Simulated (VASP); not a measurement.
# ZrS (Fm-3m) in VASP: notebook

ZrS is run at these levels: PBEsol; tasks: single point.

All numbers are computed with VASP 6.6.1; they aren't measurements. Logs are shortened: lines on timing, memory, paths and dates and some standing lists are left out, and cuts for length are marked.

## Step 1: The cell of the first run

The structure is cubic, space group Fm-3m (No. 225). The conventional cell has a = 5.073 Å, b = 5.073 Å, c = 5.073 Å, α = 90.00°, β = 90.00°, γ = 90.00°. Zr (site symmetry m-3m) has 6 S at 2.54 Å within 3.3 Å. S (site symmetry m-3m) has 6 Zr at 2.54 Å within 3.3 Å.

## Step 2: Single point, PBEsol (16.32 Å³/atom)

Contents of INCAR:

```
ALGO = Normal ; EDIFF = 1E-7
ENCUT = 520 ; GGA = PS
ISIF = 2 ; ISMEAR = 0
LASPH = T ; LCHARG = F
LREAL = F ; LWAVE = F
NBANDS = 16 ; NELM = 60
PREC = Accurate ; SIGMA = 0.15
```

Contents of KPOINTS:

```
k-points
0
Gamma
  16 16 16
```

Contents of POSCAR:

```
ZrS
1.0
    0.0000000000      2.5366338944      2.5366338944
    2.5366338944      0.0000000000      2.5366338944
    2.5366338944      2.5366338944      0.0000000000
Zr S
1 1
Direct
    0.0000000000      0.0000000000      0.0000000000
    0.5000000000      0.5000000000      0.5000000000
```

Potentials or basis: VASP PAW PBE potentials, release 64 (Zr_sv, S).

Run with:

```bash
$ cat potpaw_PBE.64/Zr_sv/POTCAR potpaw_PBE.64/S/POTCAR > POTCAR
$ mpirun -np 1 vasp_std > vasp.out
```

OUTCAR:

```text
EDIFF = 1E-7
   ENCUT = 520
   GGA = PS
   ISIF = 2
   ISMEAR = 0
   LASPH = T
   LREAL = F
   NELM = 60
   PREC = Accurate

 ion  position               nearest neighbor table
   1  0.000  0.000  0.000-   2 2.54   2 2.54   2 2.54   2 2.54   2 2.54   2 2.54
   2  0.500  0.500  0.500-   1 2.54   1 2.54   1 2.54   1 2.54   1 2.54   1 2.54

  LATTYP: Found a face centered cubic cell.
 ALAT       =     5.0732677888

  Lattice vectors:

 A1 = (   0.0000000000,   2.5366338944,   2.5366338944)
 A2 = (   2.5366338944,   0.0000000000,   2.5366338944)
 A3 = (   2.5366338944,   2.5366338944,   0.0000000000)

Analysis of symmetry for initial positions (statically):
=====================================================================
 Subroutine PRICEL returns:
 Original cell was already a primitive cell.

 Routine SETGRP: Setting up the symmetry group for a
 face centered cubic supercell.

 Subroutine GETGRP returns: Found 48 space group operations
 (whereof 48 operations were pure point group operations)
 out of a pool of 48 trial point group operations.

The static configuration has the point symmetry O_h .

Analysis of symmetry for dynamics (positions and initial velocities):
=====================================================================
 Subroutine PRICEL returns:
 Original cell was already a primitive cell.

 Routine SETGRP: Setting up the symmetry group for a
 face centered cubic supercell.

 Subroutine GETGRP returns: Found 48 space group operations
 (whereof 48 operations were pure point group operations)
 out of a pool of 48 trial point group operations.

The dynamic configuration has the point symmetry O_h .

 Subroutine INISYM returns: Found 48 space group operations
 (whereof 48 operations are pure point group operations),
 and found     1 'primitive' translations

----------------------------------------------------------------------------------------

                                     Primitive cell

  volume of cell :      32.6440

  direct lattice vectors                    reciprocal lattice vectors
     0.000000000  2.536633894  2.536633894    -0.197111614  0.197111614  0.197111614
     2.536633894  0.000000000  2.536633894     0.197111614 -0.197111614  0.197111614
     2.536633894  2.536633894  0.000000000     0.197111614  0.197111614 -0.197111614

  length of vectors
     3.587342056  3.587342056  3.587342056     0.341407329  0.341407329  0.341407329

  position of ions in fractional coordinates (direct lattice)
     0.000000000  0.000000000  0.000000000
     0.500000000  0.500000000  0.500000000

  ion indices of the primitive-cell ions
   primitive index   ion index
                 1           1
                 2           2

----------------------------------------------------------------------------------------

 KPOINTS: k-points

Automatic generation of k-mesh.
 Grid dimensions read from file:
 generate k-points for:   16   16   16

 Generating k-lattice:

  Cartesian coordinates                     Fractional coordinates (reciprocal lattice)
    -0.012319476  0.012319476  0.012319476     0.062500000  0.000000000  0.000000000
     0.012319476 -0.012319476  0.012319476     0.000000000  0.062500000  0.000000000
     0.012319476  0.012319476 -0.012319476     0.000000000  0.000000000  0.062500000

  Length of vectors
     0.021337958  0.021337958  0.021337958

  Shift w.r.t. Gamma in fractional coordinates (k-lattice)
     0.000000000  0.000000000  0.000000000

 Subroutine IBZKPT returns following result:
 ===========================================

 Found    145 irreducible k-points:

 Following reciprocal coordinates:
            Coordinates               Weight
  0.000000  0.000000  0.000000      1.000000
  0.062500  0.000000  0.000000      8.000000
  0.125000  0.000000  0.000000      8.000000
  0.187500  0.000000  0.000000      8.000000
  0.250000  0.000000  0.000000      8.000000
  0.312500  0.000000  0.000000      8.000000
[... 16 lines left out ...]
 -0.125000  0.062500  0.000000     24.000000
 -0.062500  0.062500  0.000000     12.000000
 [... further k-points ...]
   k-points           NKPTS =    145   k-points in BZ     NKDIM =    145   number of bands    NBANDS=     16
   number of dos      NEDOS =    301   number of ions     NIONS =      2
   total plane-waves  NPLWV =  21952
   dimension x,y,z NGX =    28 NGY =   28 NGZ =   28
   dimension x,y,z NGXF=    56 NGYF=   56 NGZF=   56
   ions per type =               1   1
   NGX,Y,Z   is equivalent  to a cutoff of  12.98, 12.98, 12.98 a.u.
   NGXF,Y,Z  is equivalent  to a cutoff of  25.95, 25.95, 25.95 a.u.
 SYSTEM =  unknown system
   PREC   = accura    normal or accurate (medium, high low for compatibility)
   ISTART =      0    job   : 0-new  1-cont  2-samecut
   ICHARG =      2    charge: 1-file 2-atom 10-const
   ISPIN  =      1    spin polarized calculation?
   LNONCOLLINEAR =      F non collinear calculations
   LSORBIT =      F    spin-orbit coupling
   LASPH  =      T    aspherical Exc in radial PAW
   ENCUT  =  520.0 eV  38.22 Ry    6.18 a.u.   6.67  6.67  6.67*2*pi/ulx,y,z
   NELM   =     60;   NELMIN=  2; NELMDL= -5     # of ELM steps
   EDIFF  = 0.1E-06   stopping-criterion for ELM
   LREAL  =      F    real-space projection
   EDIFFG = 0.1E-05   stopping-criterion for IOM
   NSW    =      0    number of steps for IOM
   IBRION =     -1    ionic relax: 0-MD 1-quasi-New 2-CG
   NFREE  =      0    steps in history (QN), initial steepest desc. (CG)
   ISIF   =      2    stress and relaxation
   ISYM   =      2    0-nonsym 1-usesym 2-fastsym
   POTIM  = 0.5000    time-step for ionic-motion
   TEBEG  =    0.0;   TEEND  =   0.0 temperature during run
   PSTRESS=    0.0 pullay stress
   NELECT =      18.0000    total number of electrons
   NUPDOWN=      -1.0000    fix difference up-down
   EMIN   =  10.00;   EMAX   =-10.00  energy-range for DOS
   EFERMI =   0.00;   METHOD = LEGACY
   ISMEAR =     0;   SIGMA  =   0.15  broadening in eV -4-tet -1-fermi 0-gaus
   EFERMI_NEDOS =   21; number of points for ismear=-14 and -15
   IALGO  =     38    algorithm
   IMIX   =      4    mixing-type and parameters
     AMIX     =   0.40;   BMIX     =  1.00
     AMIX_MAG =   1.60;   BMIX_MAG =  1.00
  volume/ion in A,a.u.               =      16.32       110.15
  Fermi-wavevector in a.u.,A,eV,Ry     =   1.342449  2.536861 24.520011  1.802170
  Thomas-Fermi vector in A             =   2.470602
   LORBIT       =      0    0 simple, 1 ext, 2 COOP (PROOUT), +10 PAW based schemes
   GGA     = PS    functional components
   LHFCALC =     F    Hartree Fock is set to
   AEXX    =    0.0000 exact exchange contribution
   IVDW    =     0    specifies the selected vdW correction
   LEPSILON=     F    determine dielectric tensor
   LRPA    =     F    only Hartree local field effects (RPA)
 non-spin polarized calculation
 Gauss-broadening in eV      SIGMA  =   0.15
  energy-cutoff  :      520.00
  volume of cell :       32.64
 maximum number of plane-waves:       903
   NGX = 13   NGY = 13   NGZ = 13

 number of electron      18.0000000 magnetization

 Free energy of the ion-electron system (eV)
  ---------------------------------------------------
  ext. energy  EPLUGINS =         0.00000000
  ---------------------------------------------------
  free energy    TOTEN  =       -16.46778022 eV

  energy without entropy =      -16.45592183  energy(sigma->0) =      -16.46185103

 E-fermi :  11.9249     XC(G=0): -11.9607

 val. band max:       11.9074054160   @ k =  -0.2500   0.1875   0.0000
 cond. band min:      11.9261747641   @ k =   0.3125   0.1250   0.0625
 fundamental gap:      0.0187693481
 Fermi energy:        11.9248762754

 k-point     1 :       0.0000    0.0000    0.0000
  band No.  band energies     occupation
      1     -37.7314      2.00000
      2     -15.7334      2.00000
      3     -15.7334      2.00000
      4     -15.7334      2.00000
      5      -4.3730      2.00000
      6       8.3971      2.00000
[... 8 lines left out ...]
     15      19.0610      0.00000
     16      25.2775      0.00000

 k-point     2 :       0.0625    0.0000    0.0000
  band No.  band energies     occupation
      1     -37.7297      2.00000
      2     -15.7552      2.00000
      3     -15.7351      2.00000
      4     -15.7351      2.00000
      5      -4.3101      2.00000
      6       8.0325      2.00000
[... 8 lines left out ...]
     15      19.2615      0.00000
     16      24.8684      0.00000

 k-point     3 :       0.1250    0.0000    0.0000
  band No.  band energies     occupation
      1     -37.7249      2.00000
      2     -15.8168      2.00000
      3     -15.7400      2.00000
      4     -15.7400      2.00000
      5      -4.1277      2.00000
      6       7.2393      2.00000
[... 8 lines left out ...]
     15      19.8008      0.00000
     16      23.9781      0.00000

 k-point     4 :       0.1875    0.0000    0.0000
  band No.  band energies     occupation
      1     -37.7177      2.00000
      2     -15.9069      2.00000
      3     -15.7473      2.00000
      4     -15.7473      2.00000
      5      -3.8451      2.00000
      6       6.3276      2.00000
[... 8 lines left out ...]
     15      20.4025      0.00000
     16      23.2896      0.00000
[... 324 lines left out ...]
 k-point    22 :      -0.1875    0.0625    0.0000
  band No.  band energies     occupation
      1     -37.7138      2.00000
      2     -15.9444      2.00000
      3     -15.7694      2.00000
      4     -15.7434      2.00000
      5      -3.6981      2.00000
      6       5.8784      2.00000
[... 8 lines left out ...]
     15      20.6105      0.00000
     16      22.0969      0.00000

 k-point    23 :      -0.1250    0.0625    0.0000
  band No.  band energies     occupation
      1     -37.7214      2.00000
      2     -15.8527      2.00000
      3     -15.7580      2.00000
      4     -15.7372      2.00000
      5      -3.9972      2.00000
      6       6.7035      2.00000
[... 8 lines left out ...]
     15      20.1595      0.00000
     16      23.0647      0.00000

 k-point    24 :      -0.0625    0.0625    0.0000
  band No.  band energies     occupation
      1     -37.7270      2.00000
      2     -15.7857      2.00000
      3     -15.7460      2.00000
      4     -15.7342      2.00000
      5      -4.2087      2.00000
      6       7.4755      2.00000
[... 8 lines left out ...]
     15      19.5767      0.00000
     16      24.1483      0.00000

 [... further k-points ...]

------------------------ aborting loop because EDIFF is reached ----------------------------------------

  FORCE on cell =-STRESS in cart. coord.  units (eV):
  Direction    XX          YY          ZZ          XY          YZ          ZX
  --------------------------------------------------------------------------------------
  -------------------------------------------------------------------------------------
  Total        1.8932918      1.8932918      1.8932918     -0.0000000     -0.0000000      0.0000000
  in kB       92.9233300     92.9233300     92.9233300     -0.0000000     -0.0000000      0.0000000
  external PRESSURE =      92.9233300 kB  Pullay stress =       0.0000000 kB

 VOLUME and BASIS-vectors are now :
 -----------------------------------------------------------------------------
  energy-cutoff  :      520.00
  volume of cell :       32.64
      direct lattice vectors                 reciprocal lattice vectors
     0.000000000  2.536633894  2.536633894    -0.197111614  0.197111614  0.197111614
     2.536633894  0.000000000  2.536633894     0.197111614 -0.197111614  0.197111614
     2.536633894  2.536633894  0.000000000     0.197111614  0.197111614 -0.197111614

 POSITION                                       TOTAL-FORCE (eV/Angst)
 -----------------------------------------------------------------------------------
      0.00000      0.00000      0.00000         0.000000     -0.000000      0.000000
      2.53663      2.53663      2.53663        -0.000000      0.000000      0.000000
 -----------------------------------------------------------------------------------
    total drift:                                0.000000      0.000000      0.000000

  FREE ENERGIE OF THE ION-ELECTRON SYSTEM (eV)
  ---------------------------------------------------
  free  energy   TOTEN  =       -16.4677802214 eV

  energy  without entropy=      -16.4559218330  energy(sigma->0) =      -16.46185103
```

Run time: 93 s. Hardware: 1 thread of Intel Xeon Platinum 8259CL at 2.50GHz (Skylake/Cascade Lake), shared host; peak memory 0.21 GiB.

Results:

```
Free energy            : -16.4678 eV
Pressure               : 9.3 GPa
Band gap on the k mesh : zero (bands 9 and 10 overlap by 3.32 eV)
```

Caveat: the cell stands under pressure; the PAW data sets were made with another functional, which shifts forces and pressure a little.

## Step 3: Single point, PBEsol (18.16 Å³/atom)

This run uses another cell than the first one, of 18.16 Å³/atom.

Contents of INCAR:

```
  PREC = Accurate
  ENCUT = 520
  EDIFF = 1E-6
  ISMEAR = 0
  SIGMA = 0.15
  LREAL = False
  LASPH = True
  NELM = 80
  ALGO = Normal
  ISIF = 2
  LWAVE = False
  LCHARG = False
  GGA = PS
  NBANDS = 16
```

Contents of KPOINTS:

```
regular mesh
0
Gamma
  16 16 16
```

Contents of POSCAR:

```
ZrS
1.0
    0.0000000000      2.6285319048      2.6285319048
    2.6285319048      0.0000000000      2.6285319048
    2.6285319048      2.6285319048      0.0000000000
Zr S
1 1
Direct
    0.0000000000      0.0000000000      0.0000000000
    0.5000000000      0.5000000000      0.5000000000
```

Potentials or basis: VASP PAW PBE potentials, release 64 (Zr_sv, S).

Run with:

```bash
$ cat potpaw_PBE.64/Zr_sv/POTCAR potpaw_PBE.64/S/POTCAR > POTCAR
$ mpirun -np 1 vasp_std > vasp.out
```

Run time: 87 s. Hardware: 1 thread of Intel Xeon Platinum 8259CL at 2.50GHz (Skylake/Cascade Lake), shared host; peak memory 0.21 GiB.

The run converged. Its results:

```yaml
Free_energy: -16.4813 eV
Pressure: -6.7 GPa
Band_gap_on_the_k_mesh: zero (bands 9 and 10 overlap by 2.81 eV)
```

Levels at points of the mesh, in eV from the Fermi level:
```
           k point  band 6  band 7  band 8  band 9  band 10  band 11  band 12  band 13
(0.00, 0.00, 0.00)   -3.52   -3.52   -3.52   -1.36    -1.36    -1.36    -0.69    -0.69
(0.50, 0.00, 0.00)   -8.01   -5.95   -5.95    1.45     1.45     1.75     1.87     5.57
(0.50, 0.50, 0.00)   -6.26   -4.46   -4.46   -3.44     0.50     2.34     2.34     2.76
```

Caveat: the cell stands under tension; the PAW data sets were made with another functional, which shifts forces and pressure a little.

## Step 4: Single point, PBEsol (19.08 Å³/atom)

This run uses another cell than the first one, of 19.08 Å³/atom.

Contents of INCAR:

```
SYSTEM = ZrS
PREC = Accurate
ENCUT = 520
EDIFF = 1E-7
ISMEAR = 0
SIGMA = 0.15
LREAL = .FALSE.
LASPH = .TRUE.
NELM = 80
ALGO = Normal
ISIF = 2
LWAVE = .FALSE.
LCHARG = .TRUE.
GGA = PS
LELF = .TRUE.
LVHAR = .TRUE.
NBANDS = 16
```

Contents of KPOINTS:

```
regular mesh
0
G
  16 16 16
  0 0 0
```

Contents of POSCAR:

```
ZrS
1.0
    0.0000000000      2.6721415298      2.6721415298
    2.6721415298      0.0000000000      2.6721415298
    2.6721415298      2.6721415298      0.0000000000
Zr S
1 1
Direct
    0.0000000000      0.0000000000      0.0000000000
    0.5000000000      0.5000000000      0.5000000000
```

Run with:

```bash
$ cat potpaw_PBE.64/Zr_sv/POTCAR potpaw_PBE.64/S/POTCAR > POTCAR
$ mpirun -np 1 vasp_std > vasp.out
```

Run time: 87 s. Hardware: 1 thread of Intel Xeon Platinum 8259CL at 2.50GHz (Skylake/Cascade Lake), shared host; peak memory 0.22 GiB.

The run converged. Its results:

```
Free energy            : -16.3741 eV
Pressure               : -11.9 GPa
Band gap on the k mesh : zero (bands 9 and 10 overlap by 2.59 eV)
```

Levels at points of the mesh, in eV from the Fermi level:
```tsv
k point	band 5	band 6	band 7	band 8	band 9	band 10	band 11	band 12	band 13	band 14
(0.00, 0.00, 0.00)	-15.58	-3.50	-3.50	-3.50	-1.26	-1.26	-1.26	-0.63	-0.63	1.37
(0.50, 0.00, 0.00)	-14.21	-7.76	-5.76	-5.76	1.33	1.33	1.59	1.82	5.14	5.14
(0.50, 0.50, 0.00)	-14.77	-6.16	-4.42	-4.42	-3.22	0.47	2.16	2.16	2.55	2.83
```

Caveat: the cell stands under tension; the PAW data sets were made with another functional, which shifts forces and pressure a little.

(Part 1 of 2 ends here.)

The gap in the log of VASP goes by the Fermi energy; the results here count the filled bands.